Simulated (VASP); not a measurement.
Wanted: the native input for a VASP 6.6.1 run.

| Item | Value |
| --- | --- |
| Task | single point |
| Functional | PBE |
| Potentials or basis | VASP PAW PBE potentials, release 64 (Ga_d, As, H) |
| Cutoff | 520 eV |
| k mesh | 7 × 5 × 1 |
| Occupations | gaussian, width 0.05 eV |
| Spin | collinear spin |
| Starting moments | [0.0, 0.0, 0.0, 0.0, 0.0, 0.0, 1.0] μB |
| Dipole correction | yes |
| Further INCAR settings | ALGO = Normal; EDIFF = 1e-06; NBANDS = 40 |

The structure of Ga3As3H lies in POSCAR:

```
Ga3As3H
1.0
    4.0629609251      0.0000000000      0.0000000000
    0.0000000000      5.7458944437      0.0000000000
    0.0000000000      0.0000000000     19.8924416078
Ga As H
3 3 1
Direct
    0.5000000000      0.5000000000      0.2010813996
    0.0000000000      0.0635976529      0.3146195102
    0.5000000000      0.4877931194      0.3796180525
    0.0000000000      0.2500000000      0.2010813996
    0.5000000000      0.8095618192      0.2945553866
    0.0000000000      0.2894088168      0.4218909761
    0.5000000000      0.4560754834      0.4637960973
```

The input as run:

INCAR

```
ALGO = Normal ; DIPOL = 0.5 0.5 0.325
EDIFF = 1E-6 ; ENCUT = 520
GGA = PE ; IDIPOL = 3
ISIF = 2 ; ISMEAR = 0
ISPIN = 2 ; LASPH = T
LCHARG = F ; LDIPOL = T
LORBIT = 11 ; LREAL = F
LWAVE = F ; MAGMOM = 0 0 0 0 0 0 1
NBANDS = 40 ; NELM = 150
PREC = Accurate ; SIGMA = 0.05
```

KPOINTS

```
k-points
0
Gamma
  7 5 1
```

Potentials or basis: VASP PAW PBE potentials, release 64 (Ga_d, As, H).

Command:

```bash
$ cat potpaw_PBE.64/Ga_d/POTCAR potpaw_PBE.64/As/POTCAR potpaw_PBE.64/H/POTCAR > POTCAR
$ mpirun -np 1 vasp_std > vasp.out
```

It gave:

```
Largest force                                         : 1.201 eV/Å
Net moment                                            : 0.00 μB per cell
Valence electrons inside the program's atomic spheres : Ga 11.52, 11.59, 11.65; As 2.74, 2.75, 2.72; H 0.48
```

Run time: 32 min on 1 thread of Intel Xeon 8259CL, with other jobs on the host, peak memory 0.85 GiB.
